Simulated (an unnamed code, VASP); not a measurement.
## WS2 in VASP and in the unnamed code

Contents of INCAR:

```
SYSTEM = WS2
  ALGO = Normal
  EDIFF = 1E-6
  ENCUT = 520
  GGA = PE
  ISIF = 2
  ISMEAR = -1
  LASPH = .TRUE.
  LCHARG = .FALSE.
  LREAL = .FALSE.
  LWAVE = .FALSE.
  NBANDS = 20
  NELM = 100
  PREC = Accurate
  SIGMA = 0.02
```

Contents of KPOINTS:

```
k-points
0
G
  10 10 10
  0 0 0
```

File POSCAR:

```
WS2
1.0
    1.5858866962      0.9156121110      6.2374692460
   -1.5858866962      0.9156121110      6.2374692460
    0.0000000000     -1.8312242219      6.2374692460
W S
1 2
Direct
   -0.0000115687     -0.0000115687     -0.0000115687
    0.4167981751      0.4167981751      0.4167981751
    0.2498800602      0.2498800602      0.2498800602
```

Input for the unnamed code:

```yaml
crystal:
  lattice:
    - [1.5858866962, 0.915612111, 6.237469246]
    - [-1.5858866962, 0.915612111, 6.237469246]
    - [0.0, -1.8312242219, 6.237469246]
  atoms:
    - { symbol: W, position: [-1.15687e-05, -1.15687e-05, -1.15687e-05] }
    - { symbol: S, position: [0.4167981751, 0.4167981751, 0.4167981751] }
    - { symbol: S, position: [0.2498800602, 0.2498800602, 0.2498800602] }
kpoints:
  mp_grid: { grid: [10, 10, 10] }
  band_path:
    path:
      - [[0.0, 0.0, 0.0], [-0.5, -0.5, -0.5], [-0.5, -0.1810319753746, -0.8189680246254]]
      - [[-0.1810319753746, 0.1810319753746, -0.5], [-2.815948332989e-17, -2.815948332989e-17, -0.5], [0.0, 0.0, 0.0], [-1.203635530409e-16, 0.3405159876873, -0.3405159876873]]
      - [[-0.3405159876873, 1.436002626163e-17, -0.6594840123127], [-0.5, 8.503901918304e-17, -0.5], [0.0, 0.0, 0.0]]
    npoints: 10
hamiltonian:
  xc: pbe
scf:
  occupations: { method: fermi_dirac, width: 0.02 }
  n_extra_bands: 4
output:
  forces: true
  stress: true
  eigenvalues: true
```

Alike in both runs: task single point; functional PBE; k mesh 10 × 10 × 10; occupations fermi-dirac, width 0.02 eV; no spin polarisation.

```csv
,VASP,unnamed code
version,VASP 6.6.1,unnamed code
potentials or method,"VASP PAW PBE potentials, release 64 (W_sv, S)","plane waves, PAW"
plane-wave cutoff (eV),520,420
valence electrons in the cell,26,26
```

The unnamed code gave:

- gap on the k mesh at the Fermi level (eV): 1.13
- pressure (GPa): 3.3
- traceless stress, the component that is largest in VASP (GPa): 0.90
- rms of the force components (eV/Å): 0.091

Question: Which values does VASP return?

Answer: gap on the k mesh at the Fermi level (eV): 1.14; pressure (GPa): 3.2; traceless stress, the component that is largest in VASP (GPa): 0.90; rms of the force components (eV/Å): 0.092.

Atom by atom the forces differ by 0.001 eV/Å (rms over components).

Spin-orbit coupling is off throughout.

How long it took:

|  | VASP | unnamed code |
| --- | --- | --- |
| wall time | not given | 15 s |
| run on | 1 core | 2 threads |
| processor | Intel Xeon 6975P-C (Granite Rapids) | Arm Neoverse N1 |
| launch command | `mpirun -np 1 vasp_std > vasp.out` | `dft run input.yaml --threads 2 --pin off --max-ram 2211MiB --backend cpu --events-out ev --progress --plain --runs-dir out` |

Each run was timed once on a shared host, so it is rough. A time includes anything else that the run computed. The unnamed code was a development build. These times show the scale of the cost.
